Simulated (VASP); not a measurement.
# Pd (P6_3/mmc) in VASP: notebook

The runs below take Pd through single point, with r2SCAN.

Everything below comes from runs of VASP 6.6.1. Logs are shortened: lines on timing, memory, paths and dates and some standing lists are left out, and cuts for length are marked.

**1. The cell of the first run**

The structure is hexagonal, space group P6_3/mmc (No. 194). Conventional cell: a = 2.821 Å, b = 2.821 Å, c = 9.215 Å, α = 90.00°, β = 90.00°, γ = 120.00°. Pd (site symmetry -3m) has 12 Pd at 2.82 Å within 3.7 Å. Within 3.7 Å of Pd (site symmetry -6m2) lie 12 Pd at 2.82 Å.

**2. Single point, r2SCAN**

Contents of POSCAR:

```
Pd
1.0
    2.8211160836      0.0000000000      0.0000000000
   -1.4105580418      2.4431581954      0.0000000000
    0.0000000000      0.0000000000      9.2146489525
Pd
4
Direct
    0.0000000000      0.0000000000      0.0000000000
    0.0000000000      0.0000000000      0.5000000000
    0.3333333333      0.6666666667      0.2500000000
    0.6666666667      0.3333333333      0.7500000000
```

Contents of INCAR.step1:

```
SYSTEM = Pd
ALGO = Normal
EDIFF = 1E-4
ENCUT = 520
GGA = PE
ISMEAR = 0
LASPH = .True.
LCHARG = .False.
LREAL = .False.
LWAVE = .True.
NBANDS = 28
NELM = 100
PREC = Accurate
SIGMA = 0.1
```

Contents of INCAR.step2:

```
SYSTEM = Pd
ALGO = Normal
EDIFF = 1E-7
ENCUT = 520
ISIF = 2
ISMEAR = 0
ISTART = 1
LASPH = .True.
LCHARG = .False.
LMIXTAU = .True.
LREAL = .False.
LWAVE = .False.
METAGGA = R2SCAN
NBANDS = 28
NELM = 100
PREC = Accurate
SIGMA = 0.1
```

Contents of KPOINTS:

```
k-points
0
Gamma
  6 6 2
  0 0 0
```

Potentials or basis: VASP PAW PBE potentials, release 64 (Pd).

The run is started by

```console
$ cat potpaw_PBE.64/Pd/POTCAR > POTCAR
$ cp INCAR.step1 INCAR
$ mpirun -np 1 vasp_std > vasp.out
$ cp INCAR.step2 INCAR
$ mpirun -np 1 vasp_std > vasp.out
```

OUTCAR:

```text
SYSTEM = Pd
   EDIFF = 1E-7
   ENCUT = 520
   ISIF = 2
   ISMEAR = 0
   ISTART = 1
   LASPH = .True.
   LREAL = .False.
   METAGGA = R2SCAN
   NELM = 100
   PREC = Accurate

 ion  position               nearest neighbor table
   1  0.000  0.000  0.000-   3 2.82   4 2.82   3 2.82   4 2.82   4 2.82   3 2.82
   2  0.000  0.000  0.500-   3 2.82   4 2.82   3 2.82   4 2.82   4 2.82   3 2.82
   3  0.333  0.667  0.250-   1 2.82   2 2.82   1 2.82   2 2.82   1 2.82   2 2.82
   4  0.667  0.333  0.750-   1 2.82   2 2.82   1 2.82   2 2.82   1 2.82   2 2.82

  LATTYP: Found a hexagonal cell.
 ALAT       =     2.8211160836
 C/A-ratio  =     3.2663132886

  Lattice vectors:

 A1 = (   2.8211160836,   0.0000000000,   0.0000000000)
 A2 = (  -1.4105580418,   2.4431581954,   0.0000000000)
 A3 = (   0.0000000000,   0.0000000000,   9.2146489525)

Analysis of symmetry for initial positions (statically):
=====================================================================
 Subroutine PRICEL returns:
 Original cell was already a primitive cell.

 Routine SETGRP: Setting up the symmetry group for a
 hexagonal supercell.

 Subroutine GETGRP returns: Found 24 space group operations
 (whereof 12 operations were pure point group operations)
 out of a pool of 24 trial point group operations.

The static configuration has the point symmetry D_3d.
 The point group associated with its full space group is D_6h.

Analysis of symmetry for dynamics (positions and initial velocities):
=====================================================================
 Subroutine PRICEL returns:
 Original cell was already a primitive cell.

 Routine SETGRP: Setting up the symmetry group for a
 hexagonal supercell.

 Subroutine GETGRP returns: Found 24 space group operations
 (whereof 12 operations were pure point group operations)
 out of a pool of 24 trial point group operations.

The dynamic configuration has the point symmetry D_3d.
 The point group associated with its full space group is D_6h.

 Subroutine INISYM returns: Found 24 space group operations
 (whereof 12 operations are pure point group operations),
 and found     1 'primitive' translations

----------------------------------------------------------------------------------------

                                     Primitive cell

  volume of cell :      63.5113

  direct lattice vectors                    reciprocal lattice vectors
     2.821116084  0.000000000  0.000000000     0.354469639  0.204653142  0.000000000
    -1.410558042  2.443158195  0.000000000     0.000000000  0.409306283  0.000000000
     0.000000000  0.000000000  9.214648952     0.000000000  0.000000000  0.108522854

  length of vectors
     2.821116084  2.821116084  9.214648952     0.409306283  0.409306283  0.108522854

  position of ions in fractional coordinates (direct lattice)
     0.000000000  0.000000000  0.000000000
     0.000000000  0.000000000  0.500000000
     0.333333333  0.666666667  0.250000000
     0.666666667  0.333333333  0.750000000

  ion indices of the primitive-cell ions
   primitive index   ion index
                 1           1
                 2           2
                 3           3
                 4           4

----------------------------------------------------------------------------------------

 KPOINTS: k-points

Automatic generation of k-mesh.
 Grid dimensions read from file:
 generate k-points for:    6    6    2

 Generating k-lattice:

  Cartesian coordinates                     Fractional coordinates (reciprocal lattice)
     0.059078273  0.034108857  0.000000000     0.166666667 -0.000000000  0.000000000
     0.000000000  0.068217714  0.000000000     0.000000000  0.166666667  0.000000000
     0.000000000  0.000000000  0.054261427     0.000000000  0.000000000  0.500000000

  Length of vectors
     0.068217714  0.068217714  0.054261427

  Shift w.r.t. Gamma in fractional coordinates (k-lattice)
     0.000000000  0.000000000  0.000000000

 Subroutine IBZKPT returns following result:
 ===========================================

 Found     14 irreducible k-points:

 Following reciprocal coordinates:
            Coordinates               Weight
  0.000000  0.000000  0.000000      1.000000
  0.166667 -0.000000  0.000000      6.000000
  0.333333  0.000000  0.000000      6.000000
  0.500000 -0.000000  0.000000      3.000000
  0.166667  0.166667  0.000000      6.000000
  0.333333  0.166667  0.000000     12.000000
  0.333333  0.333333  0.000000      2.000000
  0.000000  0.000000  0.500000      1.000000
  0.166667 -0.000000  0.500000      6.000000
  0.333333  0.000000  0.500000      6.000000
  0.500000 -0.000000  0.500000      3.000000
  0.166667  0.166667  0.500000      6.000000
  0.333333  0.166667  0.500000     12.000000
  0.333333  0.333333  0.500000      2.000000
   k-points           NKPTS =     14   k-points in BZ     NKDIM =     14   number of bands    NBANDS=     28
   number of dos      NEDOS =    301   number of ions     NIONS =      4
   total plane-waves  NPLWV =  40320
   dimension x,y,z NGX =    24 NGY =   24 NGZ =   70
   dimension x,y,z NGXF=    48 NGYF=   48 NGZF=  140
   ions per type =               4
   NGX,Y,Z   is equivalent  to a cutoff of  14.14, 14.14, 12.63 a.u.
   NGXF,Y,Z  is equivalent  to a cutoff of  28.29, 28.29, 25.26 a.u.
 SYSTEM =  Pd
   PREC   = accura    normal or accurate (medium, high low for compatibility)
   ISTART =      1    job   : 0-new  1-cont  2-samecut
   ICHARG =      0    charge: 1-file 2-atom 10-const
   ISPIN  =      1    spin polarized calculation?
   LNONCOLLINEAR =      F non collinear calculations
   LSORBIT =      F    spin-orbit coupling
   LASPH  =      T    aspherical Exc in radial PAW
   ENCUT  =  520.0 eV  38.22 Ry    6.18 a.u.   5.25  5.25 17.13*2*pi/ulx,y,z
   NELM   =    100;   NELMIN=  2; NELMDL=  0     # of ELM steps
   EDIFF  = 0.1E-06   stopping-criterion for ELM
   LREAL  =      F    real-space projection
   EDIFFG = 0.1E-05   stopping-criterion for IOM
   NSW    =      0    number of steps for IOM
   IBRION =     -1    ionic relax: 0-MD 1-quasi-New 2-CG
   NFREE  =      0    steps in history (QN), initial steepest desc. (CG)
   ISIF   =      2    stress and relaxation
   ISYM   =      2    0-nonsym 1-usesym 2-fastsym
   POTIM  = 0.5000    time-step for ionic-motion
   TEBEG  =    0.0;   TEEND  =   0.0 temperature during run
   PSTRESS=    0.0 pullay stress
   NELECT =      40.0000    total number of electrons
   NUPDOWN=      -1.0000    fix difference up-down
   EMIN   =  10.00;   EMAX   =-10.00  energy-range for DOS
   EFERMI =   0.00;   METHOD = LEGACY
   ISMEAR =     0;   SIGMA  =   0.10  broadening in eV -4-tet -1-fermi 0-gaus
   EFERMI_NEDOS =   21; number of points for ismear=-14 and -15
   IALGO  =     38    algorithm
   IMIX   =      4    mixing-type and parameters
     AMIX     =   0.40;   BMIX     =  1.00
     AMIX_MAG =   1.60;   BMIX_MAG =  1.00
  volume/ion in A,a.u.               =      15.88       107.15
  Fermi-wavevector in a.u.,A,eV,Ry     =   1.403280  2.651815 26.792527  1.969195
  Thomas-Fermi vector in A             =   2.525958
   LORBIT       =      0    0 simple, 1 ext, 2 COOP (PROOUT), +10 PAW based schemes
   METAGGA = R2SCAN    functional components
   LHFCALC =     F    Hartree Fock is set to
   AEXX    =    0.0000 exact exchange contribution
   IVDW    =     0    specifies the selected vdW correction
   LEPSILON=     F    determine dielectric tensor
   LRPA    =     F    only Hartree local field effects (RPA)
 non-spin polarized calculation
 Gauss-broadening in eV      SIGMA  =   0.10
  energy-cutoff  :      520.00
  volume of cell :       63.51
 maximum number of plane-waves:      1728
 NGX is ok and might be reduce to    24
   NGX = 11   NGY = 11   NGZ = 35

 number of electron      39.9999997 magnetization

 Free energy of the ion-electron system (eV)
  ---------------------------------------------------
  ext. energy  EPLUGINS =         0.00000000
  ---------------------------------------------------
  free energy    TOTEN  =       -91.67110294 eV

  energy without entropy =      -91.63214751  energy(sigma->0) =      -91.65162523

 E-fermi :   8.3605     XC(G=0): -13.6143

 val. band max:        8.3453048060   @ k =   0.5000  -0.0000   0.5000
 cond. band min:       8.3763329408   @ k =   0.5000  -0.0000   0.0000
 fundamental gap:      0.0310281349
 Fermi energy:         8.3604562973

 k-point     1 :       0.0000    0.0000    0.0000
  band No.  band energies     occupation
      1       1.7934      2.00000
      2       3.4091      2.00000
      3       3.4176      2.00000
      4       3.5287      2.00000
      5       5.7271      2.00000
      6       5.7271      2.00000
[... 20 lines left out ...]
     27      23.0383      0.00000
     28      26.1234      0.00000

 k-point     2 :       0.1667   -0.0000    0.0000
  band No.  band energies     occupation
      1       2.6135      2.00000
      2       3.9839      2.00000
      3       4.0740      2.00000
      4       4.1182      2.00000
      5       5.0503      2.00000
      6       5.2664      2.00000
[... 20 lines left out ...]
     27      23.5533      0.00000
     28      24.2684      0.00000

 k-point     3 :       0.3333    0.0000    0.0000
  band No.  band energies     occupation
      1       3.7007      2.00000
      2       3.8757      2.00000
      3       3.9149      2.00000
      4       4.3599      2.00000
      5       4.6360      2.00000
      6       4.7775      2.00000
[... 20 lines left out ...]
     27      20.2354      0.00000
     28      20.4063      0.00000

 k-point     4 :       0.5000   -0.0000    0.0000
  band No.  band energies     occupation
      1       3.4889      2.00000
      2       3.5097      2.00000
      3       3.6528      2.00000
      4       4.1553      2.00000
      5       4.3325      2.00000
      6       4.8217      2.00000
[... 268 lines left out ...]
     27      21.8256      0.00000
     28      21.8256      0.00000

 k-point    13 :       0.3333    0.1667    0.5000
  band No.  band energies     occupation
      1       4.1423      2.00000
      2       4.1423      2.00000
      3       4.2893      2.00000
      4       4.2893      2.00000
      5       4.4321      2.00000
      6       4.4321      2.00000
[... 20 lines left out ...]
     27      19.8815      0.00000
     28      19.8815      0.00000

 k-point    14 :       0.3333    0.3333    0.5000
  band No.  band energies     occupation
      1       4.3236      2.00000
      2       4.3236      2.00000
      3       4.7167      2.00000
      4       4.7167      2.00000
      5       4.9956      2.00000
      6       4.9956      2.00000
[... 20 lines left out ...]
     27      18.5588      0.00000
     28      18.5588      0.00000

------------------------ aborting loop because EDIFF is reached ----------------------------------------

  FORCE on cell =-STRESS in cart. coord.  units (eV):
  Direction    XX          YY          ZZ          XY          YZ          ZX
  --------------------------------------------------------------------------------------
  -------------------------------------------------------------------------------------
  Total       -4.2890174     -4.2890174     -3.2337855      0.0000000      0.0000000      0.0000000
  in kB     -108.1974571   -108.1974571    -81.5775115      0.0000000      0.0000000      0.0000000
  external PRESSURE =     -99.3241419 kB  Pullay stress =       0.0000000 kB

 VOLUME and BASIS-vectors are now :
 -----------------------------------------------------------------------------
  energy-cutoff  :      520.00
  volume of cell :       63.51
      direct lattice vectors                 reciprocal lattice vectors
     2.821116084  0.000000000  0.000000000     0.354469639  0.204653142  0.000000000
    -1.410558042  2.443158195  0.000000000     0.000000000  0.409306283  0.000000000
     0.000000000  0.000000000  9.214648952     0.000000000  0.000000000  0.108522854

 POSITION                                       TOTAL-FORCE (eV/Angst)
 -----------------------------------------------------------------------------------
      0.00000      0.00000      0.00000         0.000000      0.000000      0.000000
      0.00000      0.00000      4.60732         0.000000      0.000000      0.000000
     -0.00000      1.62877      2.30366         0.000000     -0.000000      0.000000
      1.41056      0.81439      6.91099        -0.000000      0.000000     -0.000000
 -----------------------------------------------------------------------------------
    total drift:                               -0.000000      0.000000      0.000000

  FREE ENERGIE OF THE ION-ELECTRON SYSTEM (eV)
  ---------------------------------------------------
  free  energy   TOTEN  =       -91.6711029442 eV

  energy  without entropy=      -91.6321475077  energy(sigma->0) =      -91.65162523
```

Run time: 59 s. Hardware: 1 thread of Intel Xeon 6975P-C (Granite Rapids), shared host; peak memory 0.2 GiB.

Results:

```
Free energy            : -91.6711 eV
Pressure               : -9.9 GPa
Band gap on the k mesh : zero (band 20 reaches 8.56 eV, above the bottom of band 21 at 7.70 eV)
```

Stress tensor (GPa, compression positive):
```
-10.82   0.00   0.00
  0.00 -10.82   0.00
  0.00   0.00  -8.16
```

Caveat: the k points lie up to 0.43 Å⁻¹ apart; the PAW data sets were made with another functional, which shifts forces and pressure a little.

**3. Single point, r2SCAN**

This run uses another cell than the first one, of 14.93 Å³/atom, 0.940 times its volume.

Contents of POSCAR:

```
Pd
1.0
    2.7573590991      0.0000000000      0.0000000000
   -1.3786795495      2.3879430272      0.0000000000
    0.0000000000      0.0000000000      9.0669697409
Pd
4
Direct
    0.0000000000      0.0000000000      0.0000000000
    0.0000000000      0.0000000000      0.5000000000
    0.3333333333      0.6666666667      0.2500000000
    0.6666666667      0.3333333333      0.7500000000
```

Contents of INCAR.step1:

```
PREC = Accurate ; ENCUT = 520
ISMEAR = 0 ; SIGMA = 0.1
LREAL = F ; LASPH = T
NELM = 80 ; NBANDS = 28
GGA = PE ; ALGO = Normal
EDIFF = 1E-4 ; LWAVE = T
LCHARG = F
```

Contents of INCAR.step2:

```
PREC = Accurate ; ENCUT = 520
EDIFF = 1E-7 ; ISMEAR = 0
SIGMA = 0.1 ; LREAL = F
LASPH = T ; NELM = 80
ALGO = Normal ; ISIF = 2
LWAVE = F ; LCHARG = T
METAGGA = R2SCAN ; LMIXTAU = T
LELF = T ; LVHAR = T
NBANDS = 28 ; ISTART = 1
```

Contents of KPOINTS:

```
regular mesh
0
Gamma
  12 12 2
```

Potentials or basis: VASP PAW PBE potentials, release 64 (Pd).

The run is started by

```console
$ cat potpaw_PBE.64/Pd/POTCAR > POTCAR
$ cp INCAR.step1 INCAR
$ mpirun -np 1 vasp_std > vasp.out
$ cp INCAR.step2 INCAR
$ mpirun -np 1 vasp_std > vasp.out
```

It took 2.1 min on 1 thread of Intel Xeon 6975P-C (Granite Rapids), shared host; peak memory 0.22 GiB.

The run converged. Its results:

| Property | Result |
| --- | --- |
| Free energy | -91.7609 eV |
| Pressure | 0.9 GPa |
| Band gap on the k mesh | zero (band 20 reaches 9.64 eV, above the bottom of band 21 at 8.68 eV) |

Stress tensor (GPa, compression positive):
```
0.87 0.00 0.00
0.00 0.87 0.00
0.00 0.00 0.99
```

Levels at points of the mesh, in eV from the Fermi level:
```csv
k point,band 18,band 19,band 20,band 21,band 22,band 23
"(0.00, 0.00, 0.00)",-1.10,-1.10,-0.74,-0.74,-0.14,-0.14
"(0.50, 0.00, 0.00)",0.18,0.20,0.22,1.74,2.71,3.98
"(0.00, 0.00, 0.50)",-1.35,-0.73,-0.73,-0.40,-0.40,-0.40
"(0.50, 0.00, 0.50)",0.02,0.18,0.18,2.71,2.71,4.14
```

Caveat: the PAW data sets were made with another functional, which shifts forces and pressure a little.
